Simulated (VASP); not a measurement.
# PC3 (Pm-3m) in VASP: notebook, part 2 of 2

VASP 6.6.1.

## Step 3: Relaxation of cell and atoms, PBE

This run uses another cell than the first one, of 12.10 Å³/atom.

The input, INCAR:

```
SYSTEM = PC3
PREC = Accurate
ENCUT = 600
EDIFF = 1E-7
ISMEAR = 0
SIGMA = 0.1
LREAL = .False.
LASPH = .True.
NELM = 120
ALGO = Normal
ISIF = 3
LWAVE = .False.
LCHARG = .False.
GGA = PE
IBRION = 2
NSW = 90
EDIFFG = -0.04
GGA_COMPAT = .False.
NELMIN = 4
```

The input, KPOINTS:

```
Automatic mesh
0
Gamma
  6 6 6
  0 0 0
```

The input, POSCAR:

```
PC3
1.0
    3.6439781300      0.0000000000      0.0000000000
    0.0000000000      3.6439781300      0.0000000000
    0.0000000000      0.0000000000      3.6439781300
P C
1 3
Direct
    0.0000000000      0.0000000000      0.0000000000
    0.0000000000      0.5000000000      0.5000000000
    0.5000000000      0.0000000000      0.5000000000
    0.5000000000      0.5000000000      0.0000000000
```

Potentials or basis: VASP PAW PBE potentials, release 64 (P, C).

The run is started by

```
> cat potpaw_PBE.64/P/POTCAR potpaw_PBE.64/C/POTCAR > POTCAR
> mpirun -np 1 vasp_std > vasp.out
```

OUTCAR:

```text
SYSTEM = PC3
   PREC = Accurate
   ENCUT = 600
   EDIFF = 1E-7
   ISMEAR = 0
   LREAL = .False.
   LASPH = .True.
   NELM = 120
   ISIF = 3
   GGA = PE
   IBRION = 2
   NSW = 90
   EDIFFG = -0.04
   NELMIN = 4

 ion  position               nearest neighbor table
   1  0.000  0.000  0.000-
   2  0.000  0.500  0.500-
   3  0.500  0.000  0.500-
   4  0.500  0.500  0.000-

  LATTYP: Found a simple cubic cell.
 ALAT       =     3.6439781300

  Lattice vectors:

 A1 = (   3.6439781300,   0.0000000000,   0.0000000000)
 A2 = (   0.0000000000,   3.6439781300,   0.0000000000)
 A3 = (   0.0000000000,   0.0000000000,   3.6439781300)

Analysis of symmetry for initial positions (statically):
[... 181 lines left out ...]
  -------------------------------------------------------------------------------------
  Total       -7.4549361     -7.4549361     -7.4549361     -0.0000000      0.0000000      0.0000000
  in kB     -246.8466409   -246.8466409   -246.8466409     -0.0000000      0.0000000      0.0000000
  external PRESSURE =    -246.8466409 kB  Pullay stress =       0.0000000 kB
[... 63 lines left out ...]
--------------------------------------- Ionic step        3  -------------------------------------------

 number of electron      17.0000001 magnetization

 Free energy of the ion-electron system (eV)
  ---------------------------------------------------
  ext. energy  EPLUGINS =         0.00000000
  ---------------------------------------------------
  free energy    TOTEN  =       -19.09164378 eV

  energy without entropy =      -19.08416774  energy(sigma->0) =      -19.08790576

 E-fermi :   9.1290     XC(G=0): -12.4264

 val. band max:        9.0600686978   @ k =   0.1667   0.1667   0.1667
 cond. band min:       9.2075566905   @ k =   0.3333   0.3333   0.0000
 fundamental gap:      0.1474879927
 Fermi energy:         9.1290123658

 k-point     1 :       0.0000    0.0000    0.0000
  band No.  band energies     occupation
      1      -9.3223      2.00000
      2       2.1191      2.00000
      3       2.1191      2.00000
      4       2.1982      2.00000
      5       2.1982      2.00000
      6       2.1982      2.00000
      7       4.0018      2.00000
      8      10.1666      0.00000
      9      10.1666      0.00000
     10      10.1666      0.00000
     11      11.5704      0.00000
     12      11.5704      0.00000
[... 314 lines left out ...]
  FREE ENERGIE OF THE ION-ELECTRON SYSTEM (eV)
  ---------------------------------------------------
  free  energy   TOTEN  =       -19.0916437830 eV

  energy  without entropy=      -19.0841677401  energy(sigma->0) =      -19.08790576

 reached required accuracy - stopping structural energy minimisation
```

OSZICAR:

```text
N       E                     dE             d eps       ncg     rms          rms(c)
DAV:   1     0.408811060767E+02    0.40881E+02   -0.79906E+03   480   0.133E+03
DAV:   2    -0.135972987762E+02   -0.54478E+02   -0.50926E+02   592   0.190E+02
DAV:   3    -0.177882710736E+02   -0.41910E+01   -0.39925E+01   700   0.424E+01
[... 26 lines left out ...]
DAV:   3    -0.190917361921E+02    0.10575E-01   -0.16695E-02   484   0.954E-01    0.161E-01
DAV:   4    -0.190916510085E+02    0.85184E-04   -0.28468E-04   644   0.130E-01    0.900E-02
DAV:   5    -0.190916434727E+02    0.75358E-05   -0.21981E-05   540   0.420E-02    0.970E-03
DAV:   6    -0.190916437716E+02   -0.29891E-06   -0.11699E-06   632   0.847E-03    0.221E-03
DAV:   7    -0.190916437830E+02   -0.11376E-07   -0.68313E-08   336   0.219E-03
   3 F= -.19091644E+02 E0= -.19087906E+02  d E =-.140530E+01
```

CONTCAR:

```text
PC3
   1.00000000000000
     3.2627449455652582   -0.0000000000000000    0.0000000000000000
    -0.0000000000000000    3.2627449455652582   -0.0000000000000000
     0.0000000000000000    0.0000000000000000    3.2627449455652582
  P               C
     1     3
Direct
     0.0000000000000000    0.0000000000000000    0.0000000000000000
     0.0000000000000000    0.5000000000000000    0.5000000000000000
     0.5000000000000000    0.0000000000000000    0.5000000000000000
     0.5000000000000000    0.5000000000000000    0.0000000000000000

  0.00000000E+00  0.00000000E+00  0.00000000E+00
  0.00000000E+00  0.00000000E+00  0.00000000E+00
  0.00000000E+00  0.00000000E+00  0.00000000E+00
  0.00000000E+00  0.00000000E+00  0.00000000E+00
```

It took 29 s on 1 thread of Intel Xeon (Emerald Rapids), shared host; peak memory 0.17 GiB.

Results:

| Quantity | Value |
| --- | --- |
| Free energy | -19.0916 eV |
| Relaxed volume | 8.68 Å³/atom |
| Relaxed cell | a = 3.263 Å, b = 3.263 Å, c = 3.263 Å, α = 90.00°, β = 90.00°, γ = 90.00° |
| Space group after relaxing (to 0.1 Å) | Pm-3m (No. 221) |
| Energy gained by relaxing | 351.3 meV/atom |
| Ionic steps | 3 |
| Pressure after relaxing | -0.2 GPa |

The path:
| step | energy change (eV) | largest force (eV/Å) | pressure (GPa) | volume (Å³) |
| --- | --- | --- | --- | --- |
| 1 | 0.0000 | 0.0000 | -24.68 | 48.39 |
| 2 | -1.3647 | 0.0000 | -6.94 | 36.47 |
| 3 | -1.4053 | 0.0000 | -0.23 | 34.73 |

Final structure:
```
P C
1.0
     3.26274    0.00000    0.00000
     0.00000    3.26274    0.00000
     0.00000    0.00000    3.26274
P C
1 3
Direct
  0.00000 0.00000 0.00000
  0.00000 0.50000 0.50000
  0.50000 0.00000 0.50000
  0.50000 0.50000 0.00000
```

Levels at points of the mesh, in eV from the Fermi level:
```tsv
k point	band 4	band 5	band 6	band 7	band 8	band 9	band 10	band 11	band 12
(0.00, 0.00, 0.00)	-6.93	-6.93	-6.93	-5.13	1.04	1.04	1.04	2.44	2.44
(0.50, 0.00, 0.00)	-4.76	-4.00	-4.00	-3.98	-3.98	-2.16	-0.56	3.29	3.64
(0.50, 0.50, 0.00)	-11.97	-1.75	-1.75	-1.53	-1.53	-1.31	-0.68	-0.42	-0.16
(0.50, 0.50, 0.50)	-9.75	-9.06	-9.06	-9.06	-7.70	4.54	4.54	4.54	4.99
```

Caveat: the volume moved by over 15 % at a fixed basis, so the end points are rough; the highest band is partly filled, so the run has too few bands.

## Step 4: Single point, PBE, collinear spin

This run uses another cell than the first one, of 12.10 Å³/atom.

The input, INCAR:

```
SYSTEM = PC3
PREC     = Accurate       ! precision mode
ENCUT    = 600            ! plane-wave cutoff, eV
EDIFF    = 1E-6           ! SCF threshold, eV
ISMEAR   = 0              ! smearing method
SIGMA    = 0.1            ! smearing width, eV
LREAL    = .False.        ! projectors in reciprocal space
LASPH    = .True.         ! aspherical terms in the spheres
NELM     = 200            ! most SCF steps
ALGO     = Normal         ! electronic algorithm
ISIF     = 2              ! what is computed and relaxed
LWAVE    = .False.        ! write WAVECAR
LCHARG   = .False.        ! write CHGCAR
ISPIN    = 2              ! spin polarisation
MAGMOM   = 0 1 1 1        ! initial moments
LORBIT   = 11             ! projections on sites
GGA      = PE             ! functional
NBANDS   = 20             ! bands
GGA_COMPAT= .False.
```

The input, KPOINTS:

```
regular mesh
0
Gamma
  6 6 6
  0 0 0
```

POSCAR is that of step 3.

The run is started by

```
> cat potpaw_PBE.64/P/POTCAR potpaw_PBE.64/C/POTCAR > POTCAR
> mpirun -np 1 vasp_std > vasp.out
```

Run time: 31 s. Hardware: 1 thread of Intel Xeon (Emerald Rapids), shared host; peak memory 0.19 GiB.

The run converged. Its results:

```
Free energy                                           : -17.6863 eV
Pressure                                              : -24.7 GPa
Net moment                                            : 0.00 μB per cell
Valence electrons inside the program's atomic spheres : P 2.17; C 2.00
```

Levels at points of the mesh, in eV from the Fermi level:
Spin up:
```
           k point  band 4  band 5  band 6  band 7  band 8  band 9  band 10  band 11  band 12  band 13
(0.00, 0.00, 0.00)   -5.95   -4.47   -4.47   -4.47    1.34    1.34     1.34     2.09     2.09     2.09
(0.50, 0.00, 0.00)   -5.82   -2.39   -2.39   -2.07   -2.07   -0.55     0.35     2.25     2.31     2.88
(0.50, 0.50, 0.00)   -9.59   -1.55   -1.55   -1.01   -0.67   -0.43    -0.43     0.16     0.27     3.44
(0.50, 0.50, 0.50)   -8.72   -6.03   -6.03   -6.03   -4.80    3.64     3.64     3.64     3.92     3.92
```
Spin down:
| k point | band 4 | band 5 | band 6 | band 7 | band 8 | band 9 | band 10 | band 11 | band 12 | band 13 |
| --- | --- | --- | --- | --- | --- | --- | --- | --- | --- | --- |
| (0.00, 0.00, 0.00) | -5.95 | -4.47 | -4.47 | -4.47 | 1.34 | 1.34 | 1.34 | 2.09 | 2.09 | 2.09 |
| (0.50, 0.00, 0.00) | -5.82 | -2.39 | -2.39 | -2.07 | -2.07 | -0.55 | 0.35 | 2.25 | 2.31 | 2.88 |
| (0.50, 0.50, 0.00) | -9.59 | -1.55 | -1.55 | -1.01 | -0.67 | -0.43 | -0.43 | 0.16 | 0.27 | 3.44 |
| (0.50, 0.50, 0.50) | -8.72 | -6.03 | -6.03 | -6.03 | -4.80 | 3.64 | 3.64 | 3.64 | 3.92 | 3.92 |

Caveat: the cell stands under tension.

## Step 5: Summary

```csv
task,spin,cell,k mesh,gap on the mesh (eV),pressure (GPa)
single point,off,"a = 3.258 Å, 4 atoms",14 × 14 × 14,none,-0.2
relaxation of cell and atoms,off,"relaxed from a = 3.644 Å, 4 atoms",6 × 6 × 6,-,-0.2
single point,collinear,"a = 3.644 Å, 4 atoms",6 × 6 × 6,none,-24.7
```

Alike in all rows: level PBE; potentials or basis VASP PAW PBE potentials, release 64 (P, C); cutoff (eV) 600; smearing gaussian 0.1 eV.

Caveats: an odd number of electrons without spin polarisation forces a metal (at least some runs); a magnetic or distorted state may lie lower (at least some runs); the volume moved by over 15 % at a fixed basis, so the end points are rough (at least some runs); the highest band is partly filled, so the run has too few bands (at least some runs); the cell stands under tension (at least some runs).

Absolute energies hang on the potentials; compare differences alone.

The gap in the log of VASP goes by the Fermi energy; the results here count the filled bands.